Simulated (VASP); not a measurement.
# Co (Im-3m) in VASP: a series of runs, part 2 of 2

VASP 6.6.1.

## 5. Relaxation of cell and atoms, RPBE, collinear spin, antiferromagnetic start

This run uses another cell than the first one, of 11.07 Å³/atom.

Contents of INCAR:

```
ALGO = Normal
EDIFF = 1E-6
EDIFFG = -0.01
ENCUT = 600
GGA = RP
IBRION = 2
ISIF = 3
ISMEAR = -1
ISPIN = 2
LASPH = True
LCHARG = False
LMAXMIX = 4
LORBIT = 11
LREAL = False
LWAVE = False
MAGMOM = 1.7 -1.7
NELM = 150
NSW = 80
PREC = Accurate
SIGMA = 0.05
```

Contents of KPOINTS:

```
k-points
0
Gamma
  11 11 11
```

Contents of POSCAR:

```
Co
1.0
    2.8082743434      0.0000000000      0.0000000000
    0.0000000000      2.8082743434      0.0000000000
    0.0000000000      0.0000000000      2.8082743434
Co
2
Direct
    0.0000000000      0.0000000000      0.0000000000
    0.5000000000      0.5000000000      0.5000000000
```

Launch:

```
$ cat potpaw_PBE.64/Co/POTCAR > POTCAR
$ mpirun -np 1 vasp_std > vasp.out
```

Run time: 60 s. Hardware: 1 thread of Intel Xeon Platinum 8488C (Sapphire Rapids), shared host; peak memory 0.17 GiB.

Results (log left out):

| Quantity | Value |
| --- | --- |
| Free energy | -12.2180 eV |
| Relaxed volume | 10.93 Å³/atom |
| Relaxed cell | a = 2.796 Å, b = 2.796 Å, c = 2.796 Å, α = 90.00°, β = 90.00°, γ = 90.00° |
| Space group after relaxing (to 0.1 Å) | Im-3m (No. 229) |
| Energy gained by relaxing | 1.0 meV/atom |
| Ionic steps | 3 |
| Pressure after relaxing | 0.0 GPa |
| Band gap on the k mesh | zero (filled and empty bands overlap) |
| Net moment | 0.00 μB per cell |
| Site moments | Co +0.86, -0.86 μB |
| Valence electrons inside the program's atomic spheres | Co 8.26 |

The path:
| step | energy change (eV) | largest force (eV/Å) | pressure (GPa) | volume (Å³) |
| --- | --- | --- | --- | --- |
| 1 | 0.0000 | 0.0000 | -2.33 | 22.15 |
| 2 | -0.0005 | 0.0000 | 2.17 | 21.63 |
| 3 | -0.0021 | 0.0000 | 0.04 | 21.87 |

Final structure:
```cif
data_structure
_symmetry_space_group_name_H-M 'P 1'
_symmetry_Int_Tables_number 1
_cell_length_a 2.7964
_cell_length_b 2.7964
_cell_length_c 2.7964
_cell_angle_alpha 90.000
_cell_angle_beta 90.000
_cell_angle_gamma 90.000
_cell_volume 21.87
loop_
_atom_site_label
_atom_site_type_symbol
_atom_site_fract_x
_atom_site_fract_y
_atom_site_fract_z
_atom_site_occupancy
Co1 Co 0.00000 0.00000 0.00000 1
Co2 Co 0.50000 0.50000 0.50000 1
```

Levels at points of the mesh, in eV from the Fermi level:
Spin up:
```csv
k point,band 5,band 6,band 7,band 8,band 9,band 10,band 11,band 12,band 13
"(0.00, 0.00, 0.00)",-1.86,-1.86,-0.28,-0.28,0.56,0.56,0.56,10.02,10.02
```
Spin down:
| k point | band 7 | band 8 | band 9 | band 10 | band 11 | band 12 |
| --- | --- | --- | --- | --- | --- | --- |
| (0.00, 0.00, 0.00) | -0.28 | -0.28 | 0.56 | 0.56 | 0.56 | 10.02 |

Caveat: the antiferromagnetic order is the one typed at the start, and another may lie lower; the PAW data sets were made with another functional, which shifts forces and pressure a little.

## 6. Single point, RPBE, collinear spin, antiferromagnetic start

Contents of INCAR:

```
SYSTEM = Co
PREC     = Accurate       ! precision mode
ENCUT    = 520            ! plane-wave cutoff, eV
EDIFF    = 1E-6           ! SCF threshold, eV
ISMEAR   = -1             ! smearing method
SIGMA    = 0.05           ! smearing width, eV
LREAL    = .FALSE.        ! projectors in reciprocal space
LASPH    = .TRUE.         ! aspherical terms in the spheres
NELM     = 150            ! most SCF steps
ALGO     = Normal         ! electronic algorithm
ISIF     = 2              ! what is computed and relaxed
LWAVE    = .FALSE.        ! write WAVECAR
LCHARG   = .TRUE.         ! write CHGCAR
ISPIN    = 2              ! spin polarisation
MAGMOM   = 0.876 -0.876   ! initial moments
LORBIT   = 11             ! projections on sites
LMAXMIX  = 4              ! l up to which the mixer works
GGA      = RP             ! functional
LELF     = .TRUE.         ! ELF
LVHAR    = .TRUE.       
NBANDS   = 20             ! bands
```

Contents of KPOINTS:

```
regular mesh
0
G
  18 18 18
  0 0 0
```

Contents of POSCAR:

```
Co
1.0
    2.7997239546      0.0000000000      0.0000000000
    0.0000000000      2.7997239546      0.0000000000
    0.0000000000      0.0000000000      2.7997239546
Co
2
Direct
    0.0000000000      0.0000000000      0.0000000000
    0.5000000000      0.5000000000      0.5000000000
```

Potentials or basis: VASP PAW PBE potentials, release 64 (Co).

Launch:

```
$ cat potpaw_PBE.64/Co/POTCAR > POTCAR
$ mpirun -np 1 vasp_std > vasp.out
```

OUTCAR:

```text
SYSTEM = Co
   PREC = Accurate
   ENCUT = 520
   EDIFF = 1E-6
   ISMEAR = -1
   LREAL = .FALSE.
   LASPH = .TRUE.
   NELM = 150
   ISIF = 2
   ISPIN = 2
   LORBIT = 11
   GGA = RP

 ion  position               nearest neighbor table
   1  0.000  0.000  0.000-   2 2.42   2 2.42   2 2.42   2 2.42   2 2.42   2 2.42   2 2.42   2 2.42

   2  0.500  0.500  0.500-   1 2.42   1 2.42   1 2.42   1 2.42   1 2.42   1 2.42   1 2.42   1 2.42

  LATTYP: Found a simple cubic cell.
 ALAT       =     2.7997239546

  Lattice vectors:

 A1 = (   2.7997239546,   0.0000000000,   0.0000000000)
 A2 = (   0.0000000000,   2.7997239546,   0.0000000000)
 A3 = (   0.0000000000,   0.0000000000,   2.7997239546)

Analysis of symmetry for initial positions (statically):
=====================================================================
 Subroutine PRICEL returns following result:

  LATTYP: Found a body centered cubic cell.
 ALAT       =     2.7997239546
[... 12 lines left out ...]
 Subroutine GETGRP returns: Found 48 space group operations
 (whereof 48 operations were pure point group operations)
 out of a pool of 48 trial point group operations.
[... 763 lines left out ...]
  band No.  band energies     occupation
      1       1.3916      1.00000
      2       5.9250      1.00000
      3       5.9250      1.00000
      4       8.2532      1.00000
      5       8.2532      1.00000
      6       8.2532      1.00000
[... 541 lines left out ...]
     19      31.6028      0.00000
     20      35.6634      0.00000

 [... further k-points ...]
[... 5 lines left out ...]
  --------------------------------------------------------------------------------------
  -------------------------------------------------------------------------------------
  Total       -0.1098490     -0.1098490     -0.1098490     -0.0000000      0.0000000     -0.0000000
  in kB       -8.0197563     -8.0197563     -8.0197563     -0.0000000      0.0000000     -0.0000000
  external PRESSURE =      -8.0197563 kB  Pullay stress =       0.0000000 kB

 VOLUME and BASIS-vectors are now :
 -----------------------------------------------------------------------------
  energy-cutoff  :      520.00
  volume of cell :       21.95
      direct lattice vectors                 reciprocal lattice vectors
     2.799723955  0.000000000  0.000000000     0.357178070  0.000000000  0.000000000
     0.000000000  2.799723955  0.000000000     0.000000000  0.357178070  0.000000000
     0.000000000  0.000000000  2.799723955     0.000000000  0.000000000  0.357178070

 POSITION                                       TOTAL-FORCE (eV/Angst)
 -----------------------------------------------------------------------------------
      0.00000      0.00000      0.00000        -0.000000     -0.000000     -0.000000
      1.39986      1.39986      1.39986         0.000000      0.000000      0.000000
 -----------------------------------------------------------------------------------
    total drift:                                0.000000      0.000000     -0.000000

  FREE ENERGIE OF THE ION-ELECTRON SYSTEM (eV)
  ---------------------------------------------------
  free  energy   TOTEN  =       -12.2179375609 eV

  energy  without entropy=      -12.1792206763  energy(sigma->0) =      -12.19857912

 total charge

# of ion       s       p       d       tot
------------------------------------------
    1        0.477   0.504   7.272   8.254
    2        0.477   0.504   7.272   8.254
--------------------------------------------------
tot          0.954   1.008  14.544  16.507

 magnetization (x)

# of ion       s       p       d       tot
------------------------------------------
    1        0.011   0.012   0.835   0.859
    2       -0.011  -0.012  -0.835  -0.859
--------------------------------------------------
tot          0.000   0.000  -0.000  -0.000
```

It took 1.7 min on 1 thread of Intel Xeon Platinum 8488C (Sapphire Rapids), shared host; peak memory 0.25 GiB.

What came out:

| Quantity | Value |
| --- | --- |
| Free energy | -12.2179 eV |
| Pressure | -0.8 GPa |
| Band gap on the k mesh | zero (filled and empty bands overlap) |
| Net moment | 0.00 μB per cell |
| Site moments | Co +0.86, -0.86 μB |
| Valence electrons inside the program's atomic spheres | Co 8.25 |

Caveat: the antiferromagnetic order is the one typed at the start, and another may lie lower; the PAW data sets were made with another functional, which shifts forces and pressure a little.

## 7. Overview

```tsv
task	spin	cell	k mesh	cutoff (eV)	gap on the mesh (eV)	pressure (GPa)	moment (μB)
single point	collinear, antiferromagnetic start	a = 2.800 Å, 2 atoms	11 × 11 × 11	520	none	-0.6	0.00
single point	collinear, ferromagnetic start	a = 2.800 Å, 2 atoms	13 × 13 × 13	520	none	7.5	3.49
single point	collinear, ferromagnetic start	a = 2.872 Å, 2 atoms	13 × 13 × 13	520	none	-6.5	3.58
relaxation of cell and atoms	collinear, antiferromagnetic start	relaxed from a = 2.808 Å, 2 atoms	11 × 11 × 11	600	none	0.0	0.00
single point	collinear, antiferromagnetic start	a = 2.800 Å, 2 atoms	18 × 18 × 18	520	none	-0.8	0.00
```

Alike in all rows: level RPBE; potentials or basis VASP PAW PBE potentials, release 64 (Co); smearing fermi-dirac 0.05 eV.

Caveats: the PAW data sets were made with another functional, which shifts forces and pressure a little; the antiferromagnetic order is the one typed at the start, and another may lie lower (at least some runs); the cell stands under pressure (at least some runs); the cell stands under tension (at least some runs).

Total energies depend on the potentials used, so only differences within one code and one set of settings carry meaning.
